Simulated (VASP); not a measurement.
# MoP (P-6m2) in VASP: relaxation of the atoms with r2SCAN

Aim: the relaxation of the atoms of MoP with r2SCAN.

Everything below comes from runs of VASP 6.6.1. Logs are shortened: lines on timing, memory, paths and dates and some standing lists are left out, and cuts for length are marked.

**1. The cell of the first run**

It takes space group P-6m2 (No. 187, hexagonal). Conventional cell: a = 3.279 Å, b = 3.279 Å, c = 3.222 Å, α = 90.00°, β = 90.00°, γ = 120.00°. Within 3.3 Å of Mo (site symmetry -6m2) lie 6 P at 2.49 Å and 8 Mo at 3.22 to 3.28 Å. Within 3.3 Å of P (site symmetry -6m2) lie 6 Mo at 2.49 Å and 8 P at 3.22 to 3.28 Å.

**2. Relaxation of the atoms, r2SCAN**

File POSCAR:

```
MoP
1.0
    3.2788807000      0.0000000000      0.0000000000
   -1.6394403500      2.8395939900      0.0000000000
    0.0000000000      0.0000000000      3.2224657600
Mo P
1 1
Direct
    0.0000000000      0.0000000000      0.0000000000
    0.3333333300      0.6666666700      0.5000000000
```

File INCAR.step1:

```
SYSTEM = MoP
  PREC = Accurate
  ENCUT = 500
  ISMEAR = -1
  SIGMA = 0.1
  LREAL = .False.
  LASPH = .True.
  NELM = 120
  GGA = PE
  ALGO = Normal
  EDIFF = 1E-5
  LWAVE = .True.
  LCHARG = .False.
  GGA_COMPAT = .False.
  IBRION = 2
  EDIFFG = -0.01
  NELMIN = 4
  NSW = 100
```

File INCAR.step2:

```
SYSTEM = MoP
  PREC = Accurate
  ENCUT = 500
  EDIFF = 1E-7
  ISMEAR = -1
  SIGMA = 0.1
  LREAL = .False.
  LASPH = .True.
  NELM = 120
  ALGO = Normal
  ISIF = 2
  LWAVE = .False.
  LCHARG = .False.
  METAGGA = R2SCAN
  LMIXTAU = .True.
  IBRION = 2
  NSW = 50
  EDIFFG = -0.01
  ISTART = 1
  GGA_COMPAT = .False.
  NELMIN = 4
```

File KPOINTS:

```
regular mesh
0
Gamma
  12 12 11
  0 0 0
```

Potentials or basis: VASP PAW PBE potentials, release 64 (Mo_sv, P).

Launch:

```sh
cat potpaw_PBE.64/Mo_sv/POTCAR potpaw_PBE.64/P/POTCAR > POTCAR
cp INCAR.step1 INCAR
mpirun -np 1 vasp_std > vasp.out
cp INCAR.step2 INCAR
mpirun -np 1 vasp_std > vasp.out
```

OUTCAR:

```text
SYSTEM = MoP
   PREC = Accurate
   ENCUT = 500
   EDIFF = 1E-7
   ISMEAR = -1
   LREAL = .False.
   LASPH = .True.
   NELM = 120
   ISIF = 2
   METAGGA = R2SCAN
   IBRION = 2
   NSW = 50
   EDIFFG = -0.01
   ISTART = 1
   NELMIN = 4

 ion  position               nearest neighbor table
   1  0.000  0.000  0.000-   2 2.49   2 2.49   2 2.49   2 2.49   2 2.49   2 2.49
   2  0.333  0.667  0.500-   1 2.49   1 2.49   1 2.49   1 2.49   1 2.49   1 2.49

  LATTYP: Found a hexagonal cell.
 ALAT       =     3.2788807000
 C/A-ratio  =     0.9827944518

  Lattice vectors:

 A1 = (   3.2788807000,   0.0000000000,   0.0000000000)
 A2 = (  -1.6394403500,   2.8395939900,   0.0000000000)
 A3 = (   0.0000000000,   0.0000000000,   3.2224657600)

Analysis of symmetry for initial positions (statically):
=====================================================================
 Subroutine PRICEL returns:
 Original cell was already a primitive cell.

 Routine SETGRP: Setting up the symmetry group for a
 hexagonal supercell.

 Subroutine GETGRP returns: Found 12 space group operations
 (whereof 12 operations were pure point group operations)
 out of a pool of 24 trial point group operations.

The static configuration has the point symmetry D_3h.

Analysis of symmetry for dynamics (positions and initial velocities):
=====================================================================
 Subroutine PRICEL returns:
 Original cell was already a primitive cell.

 Routine SETGRP: Setting up the symmetry group for a
 hexagonal supercell.

 Subroutine GETGRP returns: Found 12 space group operations
 (whereof 12 operations were pure point group operations)
 out of a pool of 24 trial point group operations.

The dynamic configuration has the point symmetry D_3h.

 Subroutine INISYM returns: Found 12 space group operations
 (whereof 12 operations are pure point group operations),
 and found     1 'primitive' translations

----------------------------------------------------------------------------------------

                                     Primitive cell

  volume of cell :      30.0034

  direct lattice vectors                    reciprocal lattice vectors
     3.278880700  0.000000000  0.000000000     0.304982124  0.176081511  0.000000000
    -1.639440350  2.839593990  0.000000000     0.000000000  0.352163022  0.000000000
     0.000000000  0.000000000  3.222465760     0.000000000  0.000000000  0.310321373

  length of vectors
     3.278880700  3.278880707  3.222465760     0.352163022  0.352163022  0.310321373

  position of ions in fractional coordinates (direct lattice)
     0.000000000  0.000000000  0.000000000
     0.333333330  0.666666670  0.500000000

  ion indices of the primitive-cell ions
   primitive index   ion index
                 1           1
                 2           2

----------------------------------------------------------------------------------------

 KPOINTS: regular mesh

Automatic generation of k-mesh.
 Grid dimensions read from file:
 generate k-points for:   12   12   11

 Generating k-lattice:

  Cartesian coordinates                     Fractional coordinates (reciprocal lattice)
     0.025415177  0.014673459  0.000000000     0.083333333  0.000000000  0.000000000
     0.000000000  0.029346918  0.000000000     0.000000000  0.083333333  0.000000000
     0.000000000  0.000000000  0.028211034     0.000000000  0.000000000  0.090909091

  Length of vectors
     0.029346919  0.029346918  0.028211034

  Shift w.r.t. Gamma in fractional coordinates (k-lattice)
     0.000000000  0.000000000  0.000000000

 Subroutine IBZKPT returns following result:
 ===========================================

 Found    114 irreducible k-points:

 Following reciprocal coordinates:
            Coordinates               Weight
  0.000000  0.000000  0.000000      1.000000
  0.083333 -0.000000  0.000000      6.000000
  0.166667 -0.000000  0.000000      6.000000
  0.250000  0.000000  0.000000      6.000000
  0.333333  0.000000  0.000000      6.000000
  0.416667 -0.000000  0.000000      6.000000
[... 16 lines left out ...]
  0.250000  0.000000  0.090909     12.000000
  0.333333  0.000000  0.090909     12.000000
 [... further k-points ...]
   k-points           NKPTS =    114   k-points in BZ     NKDIM =    114   number of bands    NBANDS=     13
   number of dos      NEDOS =    301   number of ions     NIONS =      2
   total plane-waves  NPLWV =  13824
   dimension x,y,z NGX =    24 NGY =   24 NGZ =   24
   dimension x,y,z NGXF=    48 NGYF=   48 NGZF=   48
   ions per type =               1   1
   NGX,Y,Z   is equivalent  to a cutoff of  12.17, 12.17, 12.38 a.u.
   NGXF,Y,Z  is equivalent  to a cutoff of  24.34, 24.34, 24.76 a.u.
 SYSTEM =  MoP
   PREC   = accura    normal or accurate (medium, high low for compatibility)
   ISTART =      1    job   : 0-new  1-cont  2-samecut
   ICHARG =      0    charge: 1-file 2-atom 10-const
   ISPIN  =      1    spin polarized calculation?
   LNONCOLLINEAR =      F non collinear calculations
   LSORBIT =      F    spin-orbit coupling
   LASPH  =      T    aspherical Exc in radial PAW
   ENCUT  =  500.0 eV  36.75 Ry    6.06 a.u.   5.98  5.98  5.88*2*pi/ulx,y,z
   NELM   =    120;   NELMIN=  4; NELMDL=  0     # of ELM steps
   EDIFF  = 0.1E-06   stopping-criterion for ELM
   LREAL  =      F    real-space projection
   EDIFFG = -.1E-01   stopping-criterion for IOM
   NSW    =     50    number of steps for IOM
   IBRION =      2    ionic relax: 0-MD 1-quasi-New 2-CG
   NFREE  =      1    steps in history (QN), initial steepest desc. (CG)
   ISIF   =      2    stress and relaxation
   ISYM   =      2    0-nonsym 1-usesym 2-fastsym
   POTIM  = 0.5000    time-step for ionic-motion
   TEBEG  =    0.0;   TEEND  =   0.0 temperature during run
   PSTRESS=    0.0 pullay stress
   NELECT =      19.0000    total number of electrons
   NUPDOWN=      -1.0000    fix difference up-down
   EMIN   =  10.00;   EMAX   =-10.00  energy-range for DOS
   EFERMI =   0.00;   METHOD = LEGACY
   ISMEAR =    -1;   SIGMA  =   0.10  broadening in eV -4-tet -1-fermi 0-gaus
   EFERMI_NEDOS =   21; number of points for ismear=-14 and -15
   IALGO  =     38    algorithm
   IMIX   =      4    mixing-type and parameters
     AMIX     =   0.40;   BMIX     =  1.00
     AMIX_MAG =   1.60;   BMIX_MAG =  1.00
  volume/ion in A,a.u.               =      15.00       101.24
  Fermi-wavevector in a.u.,A,eV,Ry     =   1.405840  2.656653 26.890375  1.976387
  Thomas-Fermi vector in A             =   2.528261
   LORBIT       =      0    0 simple, 1 ext, 2 COOP (PROOUT), +10 PAW based schemes
   METAGGA = R2SCAN    functional components
   LHFCALC =     F    Hartree Fock is set to
   AEXX    =    0.0000 exact exchange contribution
   IVDW    =     0    specifies the selected vdW correction
   LEPSILON=     F    determine dielectric tensor
   LRPA    =     F    only Hartree local field effects (RPA)
 conjugate gradient relaxation of ions
 non-spin polarized calculation
  energy-cutoff  :      500.00
  volume of cell :       30.00
 maximum number of plane-waves:       786
 NGX is ok and might be reduce to    24
   NGX = 11   NGY = 11   NGZ = 11

 number of electron      19.0000003 magnetization

 Free energy of the ion-electron system (eV)
  ---------------------------------------------------
  ext. energy  EPLUGINS =         0.00000000
  ---------------------------------------------------
  free energy    TOTEN  =       -36.44421763 eV

  energy without entropy =      -36.41572335  energy(sigma->0) =      -36.42997049

 E-fermi :  11.2477     XC(G=0): -13.2653

 val. band max:       11.2252364694   @ k =   0.2500   0.0833   0.3636
 cond. band min:      11.2594990916   @ k =   0.4167   0.1667   0.0909
 fundamental gap:      0.0342626222
 Fermi energy:        11.2477450572

 k-point     1 :       0.0000    0.0000    0.0000
  band No.  band energies     occupation
      1     -51.9378      2.00000
      2     -25.3436      2.00000
      3     -25.1608      2.00000
      4     -25.1608      2.00000
      5      -3.0788      2.00000
      6       7.2510      2.00000
      7       7.8650      2.00000
      8       7.8650      2.00000
      9      10.4723      1.99914
     10      11.4851      0.17036
     11      11.4851      0.17036
     12      15.3738      0.00000
     13      15.3738      0.00000

 k-point     2 :       0.0833   -0.0000    0.0000
  band No.  band energies     occupation
      1     -51.9358      2.00000
      2     -25.3408      2.00000
      3     -25.1819      2.00000
      4     -25.1656      2.00000
      5      -2.9528      2.00000
      6       7.1197      2.00000
      7       7.8139      2.00000
      8       7.9704      2.00000
      9       9.8106      2.00000
     10      11.4359      0.26451
     11      12.2480      0.00009
     12      14.8503      0.00000
     13      15.1274      0.00000

 k-point     3 :       0.1667   -0.0000    0.0000
  band No.  band energies     occupation
      1     -51.9305      2.00000
      2     -25.3332      2.00000
      3     -25.2391      2.00000
      4     -25.1787      2.00000
      5      -2.5892      2.00000
      6       6.5555      2.00000
      7       7.9154      2.00000
      8       8.2701      2.00000
      9       8.9517      2.00000
     10      11.3051      0.72090
     11      13.3823      0.00000
     12      13.8494      0.00000
     13      14.5742      0.00000
[... 305 lines left out ...]
 k-point    23 :       0.2500    0.0000    0.0909
  band No.  band energies     occupation
      1     -51.9218      2.00000
      2     -25.3446      2.00000
      3     -25.3131      2.00000
      4     -25.1945      2.00000
      5      -1.9317      2.00000
      6       5.8032      2.00000
      7       7.5764      2.00000
      8       8.4833      2.00000
      9       8.6353      2.00000
     10      10.9240      1.92443
     11      13.2535      0.00000
     12      14.2616      0.00000
     13      14.3756      0.00000

 k-point    24 :       0.3333    0.0000    0.0909
  band No.  band energies     occupation
      1     -51.9146      2.00000
      2     -25.3898      2.00000
      3     -25.3328      2.00000
      4     -25.2123      2.00000
      5      -1.2956      2.00000
      6       4.9499      2.00000
      7       7.2867      2.00000
      8       8.3396      2.00000
      9       8.9310      2.00000
     10      11.0228      1.80928
     11      13.0597      0.00000
     12      13.8233      0.00000
     13      14.9056      0.00000

 [... further k-points ...]

------------------------ aborting loop because EDIFF is reached ----------------------------------------

  FORCE on cell =-STRESS in cart. coord.  units (eV):
  Direction    XX          YY          ZZ          XY          YZ          ZX
  --------------------------------------------------------------------------------------
  -------------------------------------------------------------------------------------
  Total       -1.3814197     -1.3814197     -1.7936675     -0.0000000     -0.0000000      0.0000000
  in kB      -73.7676656    -73.7676660    -95.7816585     -0.0000000     -0.0000000      0.0000000
  external PRESSURE =     -81.1056634 kB  Pullay stress =       0.0000000 kB

 VOLUME and BASIS-vectors are now :
 -----------------------------------------------------------------------------
  energy-cutoff  :      500.00
  volume of cell :       30.00
      direct lattice vectors                 reciprocal lattice vectors
     3.278880700  0.000000000  0.000000000     0.304982124  0.176081511  0.000000000
    -1.639440350  2.839593990  0.000000000     0.000000000  0.352163022  0.000000000
     0.000000000  0.000000000  3.222465760     0.000000000  0.000000000  0.310321373

 POSITION                                       TOTAL-FORCE (eV/Angst)
 -----------------------------------------------------------------------------------
      0.00000      0.00000      0.00000        -0.000000     -0.000000      0.000000
     -0.00000      1.89306      1.61123         0.000000      0.000000      0.000000
 -----------------------------------------------------------------------------------
    total drift:                                0.000002     -0.000001      0.000000

  FREE ENERGIE OF THE ION-ELECTRON SYSTEM (eV)
  ---------------------------------------------------
  free  energy   TOTEN  =       -36.4442176265 eV

  energy  without entropy=      -36.4157233527  energy(sigma->0) =      -36.42997049

 reached required accuracy - stopping structural energy minimisation
```

Wall time 81 s (1 thread of Intel Xeon Platinum 8488C (Sapphire Rapids), shared host); peak memory 0.17 GiB.

What came out:

| Property | Result |
| --- | --- |
| Free energy | -36.4442 eV |
| Pressure after relaxing | -8.1 GPa |
| Band gap on the k mesh | zero (an odd number of electrons rules out a gap without spin polarisation) |

Stress tensor (GPa, compression positive):
```
-7.38  0.00  0.00
 0.00 -7.38  0.00
 0.00  0.00 -9.58
```

Final structure:
```
Mo P
1.0
     3.27888    0.00000    0.00000
    -1.63944    2.83959    0.00000
     0.00000    0.00000    3.22247
Mo P
1 1
Direct
  0.00000 0.00000 0.00000
  0.33333 0.66667 0.50000
```

Caveat: the PAW data sets were made with another functional, which shifts forces and pressure a little.

The gap in the log of VASP goes by the Fermi energy; the results here count the filled bands.